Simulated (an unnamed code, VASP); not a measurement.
# Hf8O15 in VASP and in the unnamed code

```
Hf O
1.0
     0.00000    5.06907    5.10110
     5.29363    0.00000    5.10110
     5.29363    5.06907    0.00000
Hf O
8 15
Direct
  0.24801 0.01064 0.01865
  0.74604 0.50847 0.52599
  0.27286 0.46672 0.99750
  0.77856 0.98137 0.48759
  0.23423 0.00633 0.51276
  0.72499 0.53025 0.00549
  0.25299 0.49572 0.47009
  0.75751 0.99719 0.96930
  0.03454 0.32449 0.05292
  0.54394 0.83622 0.54230
  0.90567 0.95957 0.16816
  0.11657 0.38247 0.35105
  0.61278 0.88497 0.84916
  0.34492 0.65203 0.11123
  0.84157 0.15592 0.61260
  0.13733 0.85468 0.40562
  0.62671 0.36389 0.90309
  0.40276 0.09098 0.14290
  0.90278 0.58949 0.64939
  0.20139 0.15764 0.71640
  0.70729 0.65631 0.21699
  0.08101 0.77790 0.83842
  0.57669 0.28989 0.34944
```

Alike in both runs: functional PBE; k mesh 1 × 1 × 1; occupations fermi-dirac, width 0.01 eV; no spin polarisation.

The unnamed code relaxed the structure, and its values are those at the end. VASP's run is a single point on that final structure, the one shown.

```csv
,VASP,unnamed code
version,VASP 6.6.1,unnamed code
potentials or method,"VASP PAW PBE potentials, release 64 (Hf_pv, O), cutoff 520 eV",plane-wave PAW DFT
valence electrons in the cell,170,298
```

The unnamed code gave:

| Quantity | Value |
| --- | --- |
| rms of the force components (eV/Å) | 0.003 |

Question: Which values does VASP return?

Answer: rms of the force components (eV/Å): 0.036.

VASP's potentials hold 170 valence electrons a cell and the unnamed code's 298, so a difference there can come from the potentials and not from the codes.

Spin-orbit coupling is off throughout.

How long it took:

- unnamed code: 12 s of wall time on 1 NVIDIA H100 GPU, with 2 threads of an AMD EPYC 7R13 (Zen 3).

Each time is that of a single run on a host shared with other jobs, which can slow it. The unnamed code's time covers its whole relaxation, of 7 steps. The unnamed code was a development build.
